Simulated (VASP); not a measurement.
# AlAs (F-43m) in VASP: notebook

Aim: see how the results for AlAs move with the level of theory and the settings. Levels: PBE, PBE0. Tasks: single point.

Program: VASP 6.6.1. These are calculated values, not measurements. Logs are shortened: lines on timing, memory, paths and dates and some standing lists are left out, and cuts for length are marked.

### Step 1. The cell of the first run

Symmetry: F-43m, No. 216, cubic system. The conventional cell has a = 5.661 Å, b = 5.661 Å, c = 5.661 Å, α = 90.00°, β = 90.00°, γ = 90.00°. Within 3.2 Å of As (site symmetry -43m) lie 4 Al at 2.45 Å. Al (site symmetry -43m) has 4 As at 2.45 Å within 3.2 Å.

### Step 2. Single point, PBE, non-collinear spin, zero start, spin-orbit coupling

File INCAR:

```
PREC     = Accurate       # precision mode
ENCUT    = 500            # plane-wave cutoff, eV
EDIFF    = 1E-6           # SCF threshold, eV
ISMEAR   = 0              # smearing method
SIGMA    = 0.1            # smearing width, eV
LREAL    = F              # projectors in reciprocal space
LASPH    = T              # aspherical terms in the spheres
NELM     = 200            # most SCF steps
ALGO     = Normal         # electronic algorithm
ISIF     = 2              # what is computed and relaxed
LWAVE    = F              # write WAVECAR
LCHARG   = F              # write CHGCAR
MAGMOM   = 0 0 0 0 0 0    # initial moments
LORBIT   = 11             # projections on sites
LSORBIT  = T              # spin-orbit coupling
GGA_COMPAT= F            
LORBMOM  = T            
GGA      = PE             # functional
NBANDS   = 20             # bands
```

File KPOINTS:

```
Automatic mesh
0
Gamma
  7 7 7
```

File POSCAR:

```
AlAs
1.0
    0.0000000000      2.8304000000      2.8304000000
    2.8304000000      0.0000000000      2.8304000000
    2.8304000000      2.8304000000      0.0000000000
As Al
1 1
Direct
    0.7500000000      0.7500000000      0.7500000000
    0.0000000000      0.0000000000      0.0000000000
```

Potentials or basis: VASP PAW PBE potentials, release 64 (As, Al).

Run with:

```bash
$ cat potpaw_PBE.64/As/POTCAR potpaw_PBE.64/Al/POTCAR > POTCAR
$ mpirun -np 1 vasp_ncl > vasp.out
```

OUTCAR:

```text
PREC = Accurate
   ENCUT = 500
   EDIFF = 1E-6
   ISMEAR = 0
   LREAL = F
   LASPH = T
   NELM = 200
   ISIF = 2
   LORBIT = 11
   LSORBIT = T
   GGA = PE

 ion  position               nearest neighbor table
   1  0.750  0.750  0.750-   2 2.45   2 2.45   2 2.45   2 2.45
   2  0.000  0.000  0.000-   1 2.45   1 2.45   1 2.45   1 2.45

  LATTYP: Found a face centered cubic cell.
 ALAT       =     5.6608000000

  Lattice vectors:

 A1 = (   0.0000000000,   2.8304000000,   2.8304000000)
 A2 = (   2.8304000000,   0.0000000000,   2.8304000000)
 A3 = (   2.8304000000,   2.8304000000,   0.0000000000)

Analysis of symmetry for initial positions (statically):
=====================================================================
 Subroutine PRICEL returns:
 Original cell was already a primitive cell.

 Routine SETGRP: Setting up the symmetry group for a
 face centered cubic supercell.

 Subroutine GETGRP returns: Found 24 space group operations
 (whereof 24 operations were pure point group operations)
 out of a pool of 48 trial point group operations.

The static configuration has the point symmetry T_d .

Analysis of symmetry for dynamics (positions and initial velocities):
=====================================================================
 Subroutine PRICEL returns:
 Original cell was already a primitive cell.

 Routine SETGRP: Setting up the symmetry group for a
 face centered cubic supercell.

 Subroutine GETGRP returns: Found 24 space group operations
 (whereof 24 operations were pure point group operations)
 out of a pool of 48 trial point group operations.

The dynamic configuration has the point symmetry T_d .

Analysis of structural, dynamic, and magnetic symmetry:
=====================================================================
 Subroutine PRICEL returns:
 Original cell was already a primitive cell.

 Routine SETGRP: Setting up the symmetry group for a
 face centered cubic supercell.

 Subroutine GETGRP returns: Found 24 space group operations
 (whereof 24 operations were pure point group operations)
 out of a pool of 48 trial point group operations.

The overall configuration has the point symmetry T_d .

 Subroutine INISYM returns: Found 24 space group operations
 (whereof 24 operations are pure point group operations),
 and found     1 'primitive' translations

----------------------------------------------------------------------------------------

                                     Primitive cell

  volume of cell :      45.3496

  direct lattice vectors                    reciprocal lattice vectors
     0.000000000  2.830400000  2.830400000    -0.176653477  0.176653477  0.176653477
     2.830400000  0.000000000  2.830400000     0.176653477 -0.176653477  0.176653477
     2.830400000  2.830400000  0.000000000     0.176653477  0.176653477 -0.176653477

  length of vectors
     4.002790067  4.002790067  4.002790067     0.305972797  0.305972797  0.305972797

  position of ions in fractional coordinates (direct lattice)
     0.750000000  0.750000000  0.750000000
     0.000000000  0.000000000  0.000000000

  ion indices of the primitive-cell ions
   primitive index   ion index
                 1           1
                 2           2

----------------------------------------------------------------------------------------

 KPOINTS: Automatic mesh

Automatic generation of k-mesh.
 Grid dimensions read from file:
 generate k-points for:    7    7    7

 Generating k-lattice:

  Cartesian coordinates                     Fractional coordinates (reciprocal lattice)
    -0.025236211  0.025236211  0.025236211     0.142857143  0.000000000  0.000000000
[... 95 lines left out ...]
   NGX = 15   NGY = 15   NGZ = 15

 number of electron       8.0000000 magnetization      -0.0000000      0.0000000      0.0000000

 number of electron       8.0000000 magnetization      -0.0000000     -0.0000000     -0.0000000

 number of electron       8.0000000 magnetization       0.0000000      0.0000000      0.0000000

 Free energy of the ion-electron system (eV)
  ---------------------------------------------------
  ext. energy  EPLUGINS =         0.00000000
  ---------------------------------------------------
  free energy    TOTEN  =        -9.38204425 eV

  energy without entropy =       -9.38204425  energy(sigma->0) =       -9.38204425

 E-fermi :   4.4115     XC(G=0):  -9.0410

 val. band max:        3.9872641874   @ k =   0.0000   0.0000   0.0000
 cond. band min:       5.4342629235   @ k =   0.4286   0.4286   0.0000
 fundamental gap:      1.4469987361
 Fermi energy:         4.4115498588

 k-point     1 :       0.0000    0.0000    0.0000
  band No.  band energies     occupation
      1      -7.9734      1.00000
      2      -7.9734      1.00000
      3       3.6930      1.00000
      4       3.6930      1.00000
      5       3.9873      1.00000
      6       3.9873      1.00000
[... 541 lines left out ...]
     19      16.0893      0.00000
     20      16.0893      0.00000

 [... further k-points ...]

------------------------ aborting loop because EDIFF is reached ----------------------------------------

  FORCE on cell =-STRESS in cart. coord.  units (eV):
  Direction    XX          YY          ZZ          XY          YZ          ZX
  --------------------------------------------------------------------------------------
  -------------------------------------------------------------------------------------
  Total        0.7911691      0.7911691      0.7911691      0.0000000      0.0000000     -0.0000000
  in kB       27.9515863     27.9515863     27.9515863      0.0000000      0.0000000     -0.0000000
  external PRESSURE =      27.9515863 kB  Pullay stress =       0.0000000 kB

 VOLUME and BASIS-vectors are now :
 -----------------------------------------------------------------------------
  energy-cutoff  :      500.00
  volume of cell :       45.35
      direct lattice vectors                 reciprocal lattice vectors
     0.000000000  2.830400000  2.830400000    -0.176653477  0.176653477  0.176653477
     2.830400000  0.000000000  2.830400000     0.176653477 -0.176653477  0.176653477
     2.830400000  2.830400000  0.000000000     0.176653477  0.176653477 -0.176653477

 POSITION                                       TOTAL-FORCE (eV/Angst)
 -----------------------------------------------------------------------------------
      4.24560      4.24560      4.24560        -0.000000     -0.000000     -0.000000
      0.00000      0.00000      0.00000         0.000000      0.000000      0.000000
 -----------------------------------------------------------------------------------
    total drift:                               -0.000000     -0.000000      0.000000

  FREE ENERGIE OF THE ION-ELECTRON SYSTEM (eV)
  ---------------------------------------------------
  free  energy   TOTEN  =        -9.3820442500 eV

  energy  without entropy=       -9.3820442500  energy(sigma->0) =       -9.38204425

 orbital moment (x)

 # of ion     p       d       tot
 ----------------------------------------
  1        -0.000   0.000  -0.000
  2        -0.000   0.000  -0.000
 ----------------------------------------
           -0.000   0.000  -0.000

 orbital moment (y)

 # of ion     p       d       tot
 ----------------------------------------
  1         0.000   0.000   0.000
  2        -0.000   0.000  -0.000
 ----------------------------------------
            0.000   0.000   0.000

 orbital moment (z)

 # of ion     p       d       tot
 ----------------------------------------
  1         0.000   0.000   0.000
  2        -0.000   0.000  -0.000
 ----------------------------------------
           -0.000   0.000  -0.000

 Spin-Orbit-Coupling matrix elements

 Ion:    1  E_soc:     -0.0227164
 l=   1
     0.0000000    -0.0037777    -0.0037777
    -0.0037777     0.0000000    -0.0037777
    -0.0037777    -0.0037777     0.0000000
 l=   2
     0.0000000    -0.0000041     0.0000000    -0.0000041    -0.0000043
    -0.0000041     0.0000000    -0.0000032    -0.0000041    -0.0000011
     0.0000000    -0.0000032     0.0000000    -0.0000032     0.0000000
    -0.0000041    -0.0000041    -0.0000032     0.0000000    -0.0000011
    -0.0000043    -0.0000011     0.0000000    -0.0000011     0.0000000
 l=   3
     0.0000000     0.0000000     0.0000000     0.0000000     0.0000000     0.0000000     0.0000000
     0.0000000     0.0000000     0.0000000     0.0000000     0.0000000     0.0000000     0.0000000
     0.0000000     0.0000000     0.0000000     0.0000000     0.0000000     0.0000000     0.0000000
     0.0000000     0.0000000     0.0000000     0.0000000     0.0000000     0.0000000     0.0000000
     0.0000000     0.0000000     0.0000000     0.0000000     0.0000000     0.0000000     0.0000000
     0.0000000     0.0000000     0.0000000     0.0000000     0.0000000     0.0000000     0.0000000
     0.0000000     0.0000000     0.0000000     0.0000000     0.0000000     0.0000000     0.0000000

 Ion:    2  E_soc:     -0.0001859
 l=   1
     0.0000000    -0.0000310    -0.0000310
    -0.0000310     0.0000000    -0.0000310
    -0.0000310    -0.0000310     0.0000000
 l=   2
     0.0000000     0.0000000     0.0000000     0.0000000     0.0000000
     0.0000000     0.0000000     0.0000000     0.0000000     0.0000000
     0.0000000     0.0000000     0.0000000     0.0000000     0.0000000
     0.0000000     0.0000000     0.0000000     0.0000000     0.0000000
     0.0000000     0.0000000     0.0000000     0.0000000     0.0000000
 l=   3
     0.0000000     0.0000000     0.0000000     0.0000000     0.0000000     0.0000000     0.0000000
     0.0000000     0.0000000     0.0000000     0.0000000     0.0000000     0.0000000     0.0000000
     0.0000000     0.0000000     0.0000000     0.0000000     0.0000000     0.0000000     0.0000000
     0.0000000     0.0000000     0.0000000     0.0000000     0.0000000     0.0000000     0.0000000
     0.0000000     0.0000000     0.0000000     0.0000000     0.0000000     0.0000000     0.0000000
     0.0000000     0.0000000     0.0000000     0.0000000     0.0000000     0.0000000     0.0000000
     0.0000000     0.0000000     0.0000000     0.0000000     0.0000000     0.0000000     0.0000000

 total charge

# of ion       s       p       d       tot
------------------------------------------
    1        1.192   1.688   0.025   2.905
    2        0.404   0.370   0.000   0.774
--------------------------------------------------
tot          1.596   2.058   0.025   3.680

 magnetization (x)

# of ion       s       p       d       tot
------------------------------------------
    1        0.000  -0.000  -0.000  -0.000
    2        0.000  -0.000   0.000  -0.000
--------------------------------------------------
tot          0.000  -0.000  -0.000  -0.000

 magnetization (y)

# of ion       s       p       d       tot
------------------------------------------
    1        0.000   0.000   0.000   0.000
    2        0.000  -0.000   0.000  -0.000
--------------------------------------------------
tot          0.000  -0.000   0.000  -0.000

 magnetization (z)

# of ion       s       p       d       tot
------------------------------------------
    1       -0.000  -0.000   0.000  -0.000
    2        0.000   0.000   0.000   0.000
--------------------------------------------------
tot          0.000   0.000   0.000   0.000
```

It took 94 s on 1 thread of Intel Xeon 8259CL, shared host; peak memory 0.28 GiB.

Results:

* Free energy: -9.3820 eV
* Pressure: 2.8 GPa
* Net moment: 0.00 μB per cell
* Valence electrons inside the program's atomic spheres: As 2.90; Al 0.77

Moments on the atoms (μB; x, y, z):
```
As  0.00 0.00 0.00
Al  0.00 0.00 0.00
```

### Step 3. Single point, PBE, non-collinear spin, zero start, spin-orbit coupling

File INCAR:

```
SYSTEM = AlAs
PREC = Accurate
ENCUT = 500
EDIFF = 1E-6
ISMEAR = 0
SIGMA = 0.1
LREAL = .False.
LASPH = .True.
NELM = 200
ALGO = Normal
ISIF = 2
LWAVE = .False.
LCHARG = .False.
MAGMOM = 0 0 0 0 0 0
LORBIT = 11
LSORBIT = .True.
GGA_COMPAT = .False.
LORBMOM = .True.
GGA = PE
NBANDS = 20
```

File KPOINTS:

```
regular mesh
0
Gamma
  7 7 7
  0 0 0
```

POSCAR is that of step 2.

Potentials or basis: VASP PAW PBE potentials, release 64 (As, Al).

Run with:

```bash
$ cat potpaw_PBE.64/As/POTCAR potpaw_PBE.64/Al/POTCAR > POTCAR
$ mpirun -np 1 vasp_ncl > vasp.out
```

It took 94 s on 1 thread of Intel Xeon 8259CL, shared host; peak memory 0.29 GiB.

Results (log left out):

```yaml
Free_energy: -9.3820 eV
Pressure: 2.8 GPa
Net_moment: 0.00 μB per cell
Valence_electrons_inside_the_program's_atomic_spheres: As 2.90; Al 0.77
```

Moments on the atoms (μB; x, y, z):
```
As  0.00 0.00 0.00
Al  0.00 0.00 0.00
```

### Step 4. Single point, PBE0

POSCAR is that of step 3.

File INCAR.step1:

```
  ALGO = Normal
  EDIFF = 1E-5
  ENCUT = 400
  GGA = PE
  GGA_COMPAT = False
  ISIF = 2
  ISMEAR = 0
  LASPH = True
  LCHARG = False
  LREAL = False
  LWAVE = True
  NBANDS = 11
  NELM = 120
  PREC = Accurate
  SIGMA = 0.05
```

File INCAR.step2:

```
  AEXX = 0.25
  ALGO = Normal
  EDIFF = 1E-6
  ENCUT = 400
  GGA = PE
  GGA_COMPAT = False
  ISIF = 2
  ISMEAR = 0
  ISTART = 1
  LASPH = True
  LCHARG = False
  LHFCALC = True
  LREAL = False
  LWAVE = False
  NBANDS = 11
  NELM = 120
  PREC = Accurate
  PRECFOCK = Normal
  SIGMA = 0.05
```

File KPOINTS:

```
k-points
0
Gamma
  4 4 4
```

Run with:

```bash
$ cat potpaw_PBE.64/As/POTCAR potpaw_PBE.64/Al/POTCAR > POTCAR
$ cp INCAR.step1 INCAR
$ mpirun -np 1 vasp_std > vasp.out
$ cp INCAR.step2 INCAR
$ mpirun -np 1 vasp_std > vasp.out
```

Run time: 2.5 min. Hardware: 1 thread of Intel Xeon 8259CL, shared host; peak memory 0.16 GiB.

Results (log left out):

```
Free energy            : -11.7834 eV
Pressure               : 0.8 GPa
Band gap on the k mesh : 2.82 eV (least direct gap 3.69 eV)
```

Levels at points of the mesh, in eV from the valence-band top:
```tsv
k point	band 1	band 2	band 3	band 4	band 5	band 6	band 7	band 8
(0.00, 0.00, 0.00)	-13.12	0.00	0.00	0.00	3.69	5.90	5.90	5.90
(0.50, 0.00, 0.00)	-11.51	-6.17	-0.91	-0.91	3.67	6.30	6.30	9.45
(0.50, 0.50, 0.00)	-10.88	-6.02	-2.40	-2.40	2.82	3.74	12.43	12.43
```

Caveat: the k points lie up to 0.48 Å⁻¹ apart; the PAW data sets were made with another functional, which shifts forces and pressure a little. A k mesh can miss the band edges.
